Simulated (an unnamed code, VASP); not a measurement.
## SiGe7: VASP beside the unnamed code

```
CELL_PARAMETERS angstrom
4.05379 -0.00094 0.00048
-0.00087 4.04802 0.00001
0.00190 0.00018 11.40717
ATOMIC_POSITIONS crystal
Si 0.99993 0.99993 0.00005
Ge 0.99990 0.49993 0.87966
Ge 0.49997 0.50017 0.75289
Ge 0.50009 0.00017 0.62641
Ge 0.00022 0.99959 0.50006
Ge 0.49987 0.00031 0.12023
Ge 0.50006 0.50031 0.24721
Ge 0.99996 0.49959 0.37348
```

Change from the starting cell: cell x1, atoms moved at random (sigma 0.1 Å) and cell strained at random (1.5 %), then relaxed without symmetry.

Alike in both runs: functional PBE; k mesh 6 × 6 × 2; occupations gaussian, width 0.2 eV; no spin polarisation.

The unnamed code relaxed the structure, and its values are those at the end. VASP's run is a single point on that final structure, the one shown.

|  | VASP | unnamed code |
| --- | --- | --- |
| version | VASP 6.6.1 | unnamed code |
| potentials or method | VASP PAW PBE potentials, release 64 (Si, Ge_d) | scalar-relativistic, plane waves, PAW |
| plane-wave cutoff (eV) | 520 | 420 |
| valence electrons in the cell | 102 | 102 |

|  | VASP | unnamed code | unnamed code less VASP |
| --- | --- | --- | --- |
| gap on the k mesh at the Fermi level (eV) | none | none | - |
| pressure (GPa) | 0.0 | 0.0 | +0.02 |

A gap of «none» marks a metal or a gap that the smearing closes. The functional is the same, so the differences come from potentials, cutoffs and numerics.

Time and hardware:

|  | VASP | unnamed code |
| --- | --- | --- |
| wall time | not given | 205 s |
| run on | 1 core | 1 thread |
| processor | Intel Xeon Platinum 8124M (Skylake/Cascade Lake) | Intel Xeon Platinum 8259CL (Skylake/Cascade Lake) |
| launch command | `mpirun -np 1 vasp_std > vasp.out` | `dft run input.yaml --threads 1 --pin off --max-ram 2560MiB --backend cpu --events-out ev --progress --plain --runs-dir out` |

Each time is that of a single run on a shared host, so it is rough. The unnamed code's time covers its whole relaxation, of 5 steps. The unnamed code was a development build.
